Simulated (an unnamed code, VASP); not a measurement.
V: VASP beside the unnamed code

The input INCAR:

```
SYSTEM = V
PREC = Accurate
ENCUT = 520
EDIFF = 1E-6
ISMEAR = -1
SIGMA = 0.05
LREAL = .FALSE.
LASPH = .TRUE.
NELM = 60
ALGO = Normal
ISIF = 2
LWAVE = .FALSE.
LCHARG = .TRUE.
GGA = PE
LELF = .TRUE.
LVHAR = .TRUE.
NBANDS = 20
```

The input KPOINTS:

```
Automatic mesh
0
G
  13 13 7
  0 0 0
```

Contents of POSCAR:

```
V
1.0
    2.6783660650      0.0000000000      0.0000000000
   -1.3391830325      2.3195330529      0.0000000000
    0.0000000000      0.0000000000      4.3389530253
V
2
Direct
    0.2333333333      0.6166666667      0.1750000000
    0.7666666667      0.3833333333      0.8250000000
```

Input for the unnamed code:

```yaml
crystal:
  lattice:
    - [2.678366065, 0.0, 0.0]
    - [-1.3391830325, 2.3195330529, 0.0]
    - [0.0, 0.0, 4.3389530253]
  atoms:
    - { symbol: V, position: [0.2333333333, 0.6166666667, 0.175] }
    - { symbol: V, position: [0.7666666667, 0.3833333333, 0.825] }
kpoints:
  mp_grid: { grid: [13, 13, 7] }
scf:
  occupations: { method: fermi_dirac, width: 0.05 }
hamiltonian:
  xc: pbe
  pseudopotentials: { kind: paw }
output:
  forces: true
  stress: true
  eigenvalues: true
  populations: true
```

Change from the starting cell: shortest bond scaled by 0.7, PAW files.

Alike in both runs: task single point; functional PBE; k mesh 13 × 13 × 7; occupations fermi-dirac, width 0.05 eV; no spin polarisation.

|  | VASP | unnamed code |
| --- | --- | --- |
| version | VASP 6.6.1 | unnamed code |
| potentials or method | VASP PAW PBE potentials, release 64 (V_sv) | PAW with the unnamed code's default frozen-core files, scalar-relativistic |
| plane-wave cutoff (eV) | 520 | 420 |
| valence electrons in the cell | 26 | 26 |

The unnamed code gave:

- pressure (GPa): 32.6
- traceless stress, the component that is largest in VASP (GPa): -13.13
- rms of the force components (eV/Å): 2.336

**Question.** Estimate VASP's values.

**Answer.** Pressure (GPa): 39.0; traceless stress, the component that is largest in VASP (GPa): -7.19; rms of the force components (eV/Å): 3.148.

Atom by atom the forces differ by 0.952 eV/Å (rms over components). The pressures are high and differ by over a tenth, so treat them with care. With one functional, cell and mesh, what is left measures potentials, basis and numerics.

How long it took:

|  | VASP | unnamed code |
| --- | --- | --- |
| wall time | not given | 10 s |
| run on | 1 core | 1 thread |
| processor | Intel Xeon Platinum 8259CL (Skylake/Cascade Lake) | Arm Neoverse V1 |
| launch command | `mpirun -np 1 vasp_std > vasp.out` | `dft run input.yaml --threads 1 --pin off --max-ram 2048MiB --backend cpu --events-out ev --progress --plain --runs-dir out` |

Each time is that of a single run on a shared host, so it is rough. A time includes anything else that the run computed. The unnamed code was a development build.
